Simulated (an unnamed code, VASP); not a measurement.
## One calculation of Ba, two programs

```
CELL_PARAMETERS angstrom
-2.63155 2.51155 2.51155
2.51155 -2.63155 2.51155
2.51155 2.51155 -2.63155
ATOMIC_POSITIONS crystal
Ba 0.00000 0.00000 0.00000
```

Alike in both runs: task single point; functional PBE; k mesh 18 × 18 × 18; occupations gaussian, width 0.15 eV; no spin polarisation.

|  | VASP | unnamed code |
| --- | --- | --- |
| version | VASP 6.6.1 | unnamed code |
| potentials or method | VASP PAW PBE potentials, release 64 (Ba_sv) | scalar-relativistic, plane waves, PAW |
| plane-wave cutoff (eV) | 520 | 420 |
| valence electrons in the cell | 10 | 10 |

|  | VASP | unnamed code | unnamed code less VASP |
| --- | --- | --- | --- |
| gap on the k mesh at the Fermi level (eV) | none | none | - |
| pressure (GPa) | 0.1 | 0.0 | -0.05 |
| traceless stress, the component that is largest in VASP (GPa) | 0.56 | 0.56 | -0.004 |

A gap of «none» marks a metal or a gap that the smearing closes.

Spin-orbit coupling is off throughout.
